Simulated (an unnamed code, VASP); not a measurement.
# Two plane-wave programs on As

```
As
1.0
     5.31392    0.00000    0.00000
     0.00000    5.31392    0.00000
     0.00000    0.00000    5.31392
As
8
Cartesian
  5.3139 0.0000 5.3139
  2.6570 2.6570 2.6570
  1.3285 5.3139 2.6570
  3.9854 0.0000 2.6570
  2.6570 1.3285 5.3139
  2.6570 3.9854 5.3139
  0.0000 2.6570 1.3285
  0.0000 2.6570 3.9854
```

Alike in both runs: functional PBEsol; k mesh 5 × 5 × 5; occupations fermi-dirac, width 0.1 eV; no spin polarisation.

The unnamed code relaxed the structure, and its values are those at the end. VASP's run is a single point on that final structure, the one shown.

|  | VASP | unnamed code |
| --- | --- | --- |
| version | VASP 6.6.1 | unnamed code |
| potentials or method | VASP PAW PBE potentials, release 64 (As) | plane waves (420 eV) with PAW, scalar-relativistic |
| plane-wave cutoff (eV) | 520 | 420 |
| valence electrons in the cell | 40 | 120 |

|  | VASP | unnamed code | unnamed code less VASP |
| --- | --- | --- | --- |
| pressure (GPa) | 0.2 | 0.0 | -0.23 |

VASP's potentials were made for PBE, not for PBEsol, and the unnamed code warns of the same on its side. With one functional, cell and mesh, what is left measures potentials, basis and numerics. VASP's potentials hold 40 valence electrons a cell and the unnamed code's 120, so a difference there can come from the potentials and not from the codes.

Time and hardware:

- unnamed code: 11 s of wall time on 4 threads of an Arm Neoverse V1, started by `dft run input.yaml --threads 4 --pin off --max-ram 8192MiB --backend cpu --events-out ev --progress --plain --runs-dir out`.

Each run was timed once on a host shared with other jobs, which can slow it. The unnamed code's time covers its whole relaxation, of 5 steps. The unnamed code was a development build. These times show the scale of the cost.
